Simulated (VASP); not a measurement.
# AlC (Pm-3m) in VASP: further runs

The runs below take AlC through single point, relaxation of cell and atoms, with PBE.

All numbers are computed with VASP 6.6.1; they aren't measurements. Logs are shortened: lines on timing, memory, paths and dates and some standing lists are left out, and cuts for length are marked.

## Step 1: The cell of the first run

Symmetry: Pm-3m, No. 221, cubic system. Conventional cell: a = 3.199 Å, b = 3.199 Å, c = 3.199 Å, α = 90.00°, β = 90.00°, γ = 90.00°. Within 3.7 Å of Al (site symmetry m-3m) lie 8 C at 2.77 Å and 6 Al at 3.20 Å. C (site symmetry m-3m) has 8 Al at 2.77 Å and 6 C at 3.20 Å within 3.7 Å.

The cell was generated, and may not be a known phase.

## Step 2: Single point, PBE, collinear spin

Contents of INCAR:

```
SYSTEM = AlC
PREC = Accurate
ENCUT = 600
EDIFF = 1E-6
ISMEAR = 0
SIGMA = 0.1
LREAL = .FALSE.
LASPH = .TRUE.
NELM = 200
ALGO = Normal
ISIF = 2
LWAVE = .FALSE.
LCHARG = .TRUE.
ISPIN = 2
MAGMOM = 0 1
LORBIT = 11
GGA = PE
LELF = .TRUE.
LVHAR = .TRUE.
NBANDS = 14
GGA_COMPAT = .FALSE.
```

Contents of KPOINTS:

```
Automatic mesh
0
G
  6 6 6
  0 0 0
```

Contents of POSCAR:

```
AlC
1.0
    3.1993051600      0.0000000000      0.0000000000
    0.0000000000      3.1993051600      0.0000000000
    0.0000000000      0.0000000000      3.1993051600
Al C
1 1
Direct
    0.0000000000      0.0000000000      0.0000000000
    0.5000000000      0.5000000000      0.5000000000
```

Potentials or basis: VASP PAW PBE potentials, release 64 (Al, C).

The run is started by

```
> cat potpaw_PBE.64/Al/POTCAR potpaw_PBE.64/C/POTCAR > POTCAR
> mpirun -np 1 vasp_std > vasp.out
```

OUTCAR:

```text
SYSTEM = AlC
   PREC = Accurate
   ENCUT = 600
   EDIFF = 1E-6
   ISMEAR = 0
   LREAL = .FALSE.
   LASPH = .TRUE.
   NELM = 200
   ISIF = 2
   ISPIN = 2
   LORBIT = 11
   GGA = PE

 ion  position               nearest neighbor table
   1  0.000  0.000  0.000-
   2  0.500  0.500  0.500-

  LATTYP: Found a simple cubic cell.
 ALAT       =     3.1993051600

  Lattice vectors:

 A1 = (   3.1993051600,   0.0000000000,   0.0000000000)
 A2 = (   0.0000000000,   3.1993051600,   0.0000000000)
 A3 = (   0.0000000000,   0.0000000000,   3.1993051600)

Analysis of symmetry for initial positions (statically):
=====================================================================
 Subroutine PRICEL returns:
 Original cell was already a primitive cell.

 Routine SETGRP: Setting up the symmetry group for a
 simple cubic supercell.

 Subroutine GETGRP returns: Found 48 space group operations
 (whereof 48 operations were pure point group operations)
 out of a pool of 48 trial point group operations.

The static configuration has the point symmetry O_h .

Analysis of symmetry for dynamics (positions and initial velocities):
=====================================================================
 Subroutine PRICEL returns:
 Original cell was already a primitive cell.

 Routine SETGRP: Setting up the symmetry group for a
 simple cubic supercell.

 Subroutine GETGRP returns: Found 48 space group operations
 (whereof 48 operations were pure point group operations)
 out of a pool of 48 trial point group operations.

The dynamic configuration has the point symmetry O_h .

Analysis of structural, dynamic, and magnetic symmetry:
=====================================================================
 Subroutine PRICEL returns:
 Original cell was already a primitive cell.

 Routine SETGRP: Setting up the symmetry group for a
 simple cubic supercell.

 Subroutine GETGRP returns: Found 48 space group operations
 (whereof 48 operations were pure point group operations)
 out of a pool of 48 trial point group operations.

The overall configuration has the point symmetry O_h .

 Subroutine INISYM returns: Found 48 space group operations
 (whereof 48 operations are pure point group operations),
 and found     1 'primitive' translations

----------------------------------------------------------------------------------------

                                     Primitive cell

  volume of cell :      32.7467

  direct lattice vectors                    reciprocal lattice vectors
     3.199305160  0.000000000  0.000000000     0.312567870  0.000000000  0.000000000
     0.000000000  3.199305160  0.000000000     0.000000000  0.312567870  0.000000000
     0.000000000  0.000000000  3.199305160     0.000000000  0.000000000  0.312567870

  length of vectors
     3.199305160  3.199305160  3.199305160     0.312567870  0.312567870  0.312567870

  position of ions in fractional coordinates (direct lattice)
     0.000000000  0.000000000  0.000000000
     0.500000000  0.500000000  0.500000000

  ion indices of the primitive-cell ions
   primitive index   ion index
                 1           1
                 2           2

----------------------------------------------------------------------------------------

 KPOINTS: Automatic mesh

Automatic generation of k-mesh.
 Grid dimensions read from file:
 generate k-points for:    6    6    6

 Generating k-lattice:

  Cartesian coordinates                     Fractional coordinates (reciprocal lattice)
     0.052094645  0.000000000  0.000000000     0.166666667  0.000000000  0.000000000
     0.000000000  0.052094645  0.000000000     0.000000000  0.166666667  0.000000000
     0.000000000  0.000000000  0.052094645     0.000000000  0.000000000  0.166666667

  Length of vectors
     0.052094645  0.052094645  0.052094645

  Shift w.r.t. Gamma in fractional coordinates (k-lattice)
     0.000000000  0.000000000  0.000000000

 Subroutine IBZKPT returns following result:
 ===========================================

 Found     20 irreducible k-points:

 Following reciprocal coordinates:
            Coordinates               Weight
  0.000000  0.000000  0.000000      1.000000
  0.166667  0.000000  0.000000      6.000000
  0.333333  0.000000  0.000000      6.000000
  0.500000  0.000000  0.000000      3.000000
  0.166667  0.166667  0.000000     12.000000
  0.333333  0.166667  0.000000     24.000000
[... 12 lines left out ...]
  0.500000  0.500000  0.333333      6.000000
  0.500000  0.500000  0.500000      1.000000
[... 18 lines left out ...]
   EDIFF  = 0.1E-05   stopping-criterion for ELM
   LREAL  =      F    real-space projection
   EDIFFG = 0.1E-04   stopping-criterion for IOM
   NSW    =      0    number of steps for IOM
   IBRION =     -1    ionic relax: 0-MD 1-quasi-New 2-CG
   NFREE  =      0    steps in history (QN), initial steepest desc. (CG)
   ISIF   =      2    stress and relaxation
   ISYM   =      2    0-nonsym 1-usesym 2-fastsym
   POTIM  = 0.5000    time-step for ionic-motion
   TEBEG  =    0.0;   TEEND  =   0.0 temperature during run
   PSTRESS=    0.0 pullay stress
   NELECT =       7.0000    total number of electrons
   NUPDOWN=      -1.0000    fix difference up-down
   EMIN   =  10.00;   EMAX   =-10.00  energy-range for DOS
   EFERMI =   0.00;   METHOD = LEGACY
   ISMEAR =     0;   SIGMA  =   0.10  broadening in eV -4-tet -1-fermi 0-gaus
   EFERMI_NEDOS =   21; number of points for ismear=-14 and -15
   IALGO  =     38    algorithm
   IMIX   =      4    mixing-type and parameters
     AMIX     =   0.40;   BMIX     =  1.00
     AMIX_MAG =   1.60;   BMIX_MAG =  1.00
  volume/ion in A,a.u.               =      16.37       110.49
  Fermi-wavevector in a.u.,A,eV,Ry     =   0.978855  1.849768 13.036528  0.958158
  Thomas-Fermi vector in A             =   2.109663
   LORBIT       =     11    0 simple, 1 ext, 2 COOP (PROOUT), +10 PAW based schemes
   GGA     = PE    functional components
   LHFCALC =     F    Hartree Fock is set to
   AEXX    =    0.0000 exact exchange contribution
   IVDW    =     0    specifies the selected vdW correction
   LEPSILON=     F    determine dielectric tensor
   LRPA    =     F    only Hartree local field effects (RPA)
 spin polarized calculation
 Gauss-broadening in eV      SIGMA  =   0.10
  energy-cutoff  :      600.00
  volume of cell :       32.75
 maximum number of plane-waves:      1108
 NGX is ok and might be reduce to    28

 number of electron       7.0000000 magnetization       0.0051866

 number of electron       7.0000000 magnetization      -0.0023329

 Free energy of the ion-electron system (eV)
  ---------------------------------------------------
  ext. energy  EPLUGINS =         0.00000000
  ---------------------------------------------------
  free energy    TOTEN  =        -8.58170281 eV

  energy without entropy =       -8.57218058  energy(sigma->0) =       -8.57694170

 E-fermi :   4.3585     XC(G=0):  -9.6980

 val. band max:        4.3351192660   @ k =   0.0000   0.0000   0.0000
 cond. band min:       4.3670292441   @ k =   0.5000   0.1667   0.1667
 fundamental gap:      0.0319099781
 Fermi energy:         4.3584945273

 spin component 1

 k-point     1 :       0.0000    0.0000    0.0000
  band No.  band energies     occupation
      1      -7.2507      1.00000
      2       3.3803      1.00000
      3       4.3351      0.62952
      4       4.3351      0.62952
      5       4.3351      0.62952
      6      10.4311      0.00000
      7      10.4311      0.00000
      8      13.7879      0.00000
      9      13.7879      0.00000
     10      13.7879      0.00000
     11      21.0903      0.00000
     12      21.0903      0.00000
     13      21.0903      0.00000
     14      24.5798      0.00000
[... 308 lines left out ...]
  band No.  band energies     occupation
      1      -3.2195      1.00000
      2       2.5339      1.00000
      3       2.5339      1.00000
      4       2.5339      1.00000
      5       5.5754      0.00000
      6       5.5754      0.00000
      7       5.5754      0.00000
      8       5.8151      0.00000
      9      17.9031      0.00000
     10      17.9031      0.00000
     11      17.9031      0.00000
     12      27.1674      0.00000
     13      27.1674      0.00000
     14      30.9075      0.00000
 Fermi energy:         4.3584945273

 spin component 2

 k-point     1 :       0.0000    0.0000    0.0000
  band No.  band energies     occupation
      1      -7.2523      1.00000
      2       3.3788      1.00000
      3       4.3332      0.63995
      4       4.3332      0.63995
      5       4.3332      0.63995
      6      10.4306      0.00000
      7      10.4306      0.00000
      8      13.7866      0.00000
      9      13.7866      0.00000
     10      13.7866      0.00000
     11      21.0890      0.00000
     12      21.0890      0.00000
     13      21.0890      0.00000
     14      24.5790      0.00000
[... 309 lines left out ...]
      1      -3.2218      1.00000
      2       2.5321      1.00000
      3       2.5321      1.00000
      4       2.5321      1.00000
      5       5.5747      0.00000
      6       5.5747      0.00000
      7       5.5747      0.00000
      8       5.8141      0.00000
      9      17.9016      0.00000
     10      17.9016      0.00000
     11      17.9016      0.00000
     12      27.1666      0.00000
     13      27.1666      0.00000
     14      30.9058      0.00000

------------------------ aborting loop because EDIFF is reached ----------------------------------------

  FORCE on cell =-STRESS in cart. coord.  units (eV):
  Direction    XX          YY          ZZ          XY          YZ          ZX
  --------------------------------------------------------------------------------------
  -------------------------------------------------------------------------------------
  Total       -5.4768007     -5.4768007     -5.4768007      0.0000000     -0.0000000      0.0000000
  in kB     -267.9603386   -267.9603386   -267.9603386      0.0000000     -0.0000000      0.0000000
  external PRESSURE =    -267.9603386 kB  Pullay stress =       0.0000000 kB

 VOLUME and BASIS-vectors are now :
 -----------------------------------------------------------------------------
  energy-cutoff  :      600.00
  volume of cell :       32.75
      direct lattice vectors                 reciprocal lattice vectors
     3.199305160  0.000000000  0.000000000     0.312567870  0.000000000  0.000000000
     0.000000000  3.199305160  0.000000000     0.000000000  0.312567870  0.000000000
     0.000000000  0.000000000  3.199305160     0.000000000  0.000000000  0.312567870

 POSITION                                       TOTAL-FORCE (eV/Angst)
 -----------------------------------------------------------------------------------
      0.00000      0.00000      0.00000         0.000000      0.000000      0.000000
      1.59965      1.59965      1.59965         0.000000      0.000000      0.000000
 -----------------------------------------------------------------------------------
    total drift:                                0.000000      0.000000      0.000000

  FREE ENERGIE OF THE ION-ELECTRON SYSTEM (eV)
  ---------------------------------------------------
  free  energy   TOTEN  =        -8.5817028110 eV

  energy  without entropy=       -8.5721805797  energy(sigma->0) =       -8.57694170

 total charge

# of ion       s       p       d       tot
------------------------------------------
    1        0.411   0.202   0.000   0.614
    2        0.991   1.056   0.000   2.047
--------------------------------------------------
tot          1.402   1.259   0.000   2.661

 magnetization (x)

# of ion       s       p       d       tot
------------------------------------------
    1       -0.000  -0.000   0.000  -0.000
    2       -0.000  -0.001   0.000  -0.001
--------------------------------------------------
tot         -0.000  -0.001   0.000  -0.001
```

Run time: 29 s. Hardware: 1 thread of Intel Xeon 8481C, shared host; peak memory 0.17 GiB.

What came out:

```yaml
Free_energy: -8.5817 eV
Pressure: -26.8 GPa
Net_moment: 0.00 μB per cell
Valence_electrons_inside_the_program's_atomic_spheres: Al 0.61; C 2.05
```

Caveat: the cell stands under tension.

## Step 3: Single point, PBE

This run uses another cell than the first one, of 9.80 Å³/atom.

Contents of INCAR:

```
SYSTEM = AlC
  PREC = Accurate
  ENCUT = 600
  EDIFF = 1E-6
  ISMEAR = 0
  SIGMA = 0.1
  LREAL = .FALSE.
  LASPH = .TRUE.
  NELM = 120
  ALGO = Normal
  ISIF = 2
  LWAVE = .FALSE.
  LCHARG = .FALSE.
  GGA = PE
  NBANDS = 10
  GGA_COMPAT = .FALSE.
```

Contents of KPOINTS:

```
regular mesh
0
G
  20 20 20
  0 0 0
```

Contents of POSCAR:

```
AlC
1.0
    2.6961898160      0.0000000000      0.0000000000
    0.0000000000      2.6961898160      0.0000000000
    0.0000000000      0.0000000000      2.6961898160
Al C
1 1
Direct
    0.0000000000      0.0000000000      0.0000000000
    0.5000000000      0.5000000000      0.5000000000
```

Potentials or basis: VASP PAW PBE potentials, release 64 (Al, C).

The run is started by

```
> cat potpaw_PBE.64/Al/POTCAR potpaw_PBE.64/C/POTCAR > POTCAR
> mpirun -np 1 vasp_std > vasp.out
```

It took 24 s on 1 thread of Intel Xeon (Emerald Rapids), shared host; peak memory 0.19 GiB.

Results (log left out):

- Free energy: -10.3422 eV
- Pressure: -0.1 GPa
- Band gap on the k mesh: zero (an odd number of electrons rules out a gap without spin polarisation)

Levels at points of the mesh, in eV from the Fermi level:
```tsv
k point	band 1	band 2	band 3	band 4	band 5	band 6	band 7	band 8
(0.00, 0.00, 0.00)	-15.71	-0.24	-0.24	-0.24	3.70	5.83	5.83	15.48
(0.50, 0.00, 0.00)	-12.41	-9.50	1.12	1.12	6.59	8.42	9.46	10.63
(0.50, 0.50, 0.00)	-9.58	-6.45	-6.45	-1.88	2.41	10.28	10.28	13.13
(0.50, 0.50, 0.50)	-7.02	-3.83	-3.83	-3.83	1.06	1.06	1.06	6.10
```

Caveat: an odd number of electrons without spin polarisation forces a metal; a magnetic or distorted state may lie lower.

## Step 4: Relaxation of cell and atoms, PBE

This run uses another cell than the first one, of 9.76 Å³/atom.

Contents of INCAR:

```
SYSTEM = AlC
  PREC = Accurate
  ENCUT = 600
  EDIFF = 1E-7
  ISMEAR = 0
  SIGMA = 0.1
  LREAL = .False.
  LASPH = .True.
  NELM = 120
  ALGO = Normal
  ISIF = 3
  LWAVE = .False.
  LCHARG = .False.
  GGA = PE
  IBRION = 2
  NSW = 100
  EDIFFG = -0.01
  GGA_COMPAT = .False.
  NELMIN = 4
```

Contents of KPOINTS:

```
Automatic mesh
0
Gamma
  20 20 20
  0 0 0
```

Contents of POSCAR:

```
AlC
1.0
    2.6924951611      0.0000000000      0.0000000000
    0.0000000000      2.6924951611      0.0000000000
    0.0000000000      0.0000000000      2.6924951611
Al C
1 1
Direct
    0.0000000000      0.0000000000      0.0000000000
    0.5000000000      0.5000000000      0.5000000000
```

The run is started by

```
> cat potpaw_PBE.64/Al/POTCAR potpaw_PBE.64/C/POTCAR > POTCAR
> mpirun -np 1 vasp_std > vasp.out
```

Run time: 38 s. Hardware: 1 thread of Intel Xeon 8481C, shared host; peak memory 0.18 GiB.

The run converged. Its results:

* Free energy: -10.3421 eV
* Relaxed volume: 9.80 Å³/atom
* Relaxed cell: a = 2.696 Å, b = 2.696 Å, c = 2.696 Å, α = 90.00°, β = 90.00°, γ = 90.00°
* Space group after relaxing (to 0.1 Å): Pm-3m (No. 221)
* Energy gained by relaxing: 0.1 meV/atom
* Ionic steps: 3
* Pressure after relaxing: 0.0 GPa
* Band gap on the k mesh: zero (an odd number of electrons rules out a gap without spin polarisation)

The path:
```
step  energy change (eV)  largest force (eV/Å)  pressure (GPa)  volume (Å³)
   1              0.0000                0.0000            0.60        19.52
   2             -0.0001                0.0000           -0.25        19.62
   3             -0.0001                0.0000            0.00        19.59
```

Final structure:
```cif
data_structure
_symmetry_space_group_name_H-M 'P 1'
_symmetry_Int_Tables_number 1
_cell_length_a 2.6958
_cell_length_b 2.6958
_cell_length_c 2.6958
_cell_angle_alpha 90.000
_cell_angle_beta 90.000
_cell_angle_gamma 90.000
_cell_volume 19.59
loop_
_atom_site_label
_atom_site_type_symbol
_atom_site_fract_x
_atom_site_fract_y
_atom_site_fract_z
_atom_site_occupancy
Al1 Al 0.00000 0.00000 0.00000 1
C1 C 0.50000 0.50000 0.50000 1
```

Levels at points of the mesh, in eV from the Fermi level:
| k point | band 1 | band 2 | band 3 | band 4 | band 5 | band 6 | band 7 |
| --- | --- | --- | --- | --- | --- | --- | --- |
| (0.00, 0.00, 0.00) | -15.72 | -0.24 | -0.24 | -0.24 | 3.70 | 5.83 | 5.83 |
| (0.50, 0.00, 0.00) | -12.41 | -9.50 | 1.12 | 1.12 | 6.60 | 8.43 | 9.46 |
| (0.50, 0.50, 0.00) | -9.58 | -6.45 | -6.45 | -1.88 | 2.41 | 10.28 | 10.28 |
| (0.50, 0.50, 0.50) | -7.02 | -3.83 | -3.83 | -3.83 | 1.06 | 1.06 | 1.06 |

Caveat: an odd number of electrons without spin polarisation forces a metal; a magnetic or distorted state may lie lower.

## Step 5: Summary

```tsv
task	spin	cell	k mesh	gap on the mesh (eV)	pressure (GPa)
single point	collinear	a = 3.199 Å, 2 atoms	6 × 6 × 6	none	-26.8
single point	off	a = 2.696 Å, 2 atoms	20 × 20 × 20	none	-0.1
relaxation of cell and atoms	off	relaxed from a = 2.692 Å, 2 atoms	20 × 20 × 20	none	0.0
```

Alike in all rows: level PBE; potentials or basis VASP PAW PBE potentials, release 64 (Al, C); cutoff (eV) 600; smearing gaussian 0.1 eV.

Caveats: an odd number of electrons without spin polarisation forces a metal (at least some runs); a magnetic or distorted state may lie lower (at least some runs); the cell stands under tension (at least some runs).

Absolute energies hang on the potentials; compare differences alone.

The gap in the log of VASP goes by the Fermi energy; the results here count the filled bands.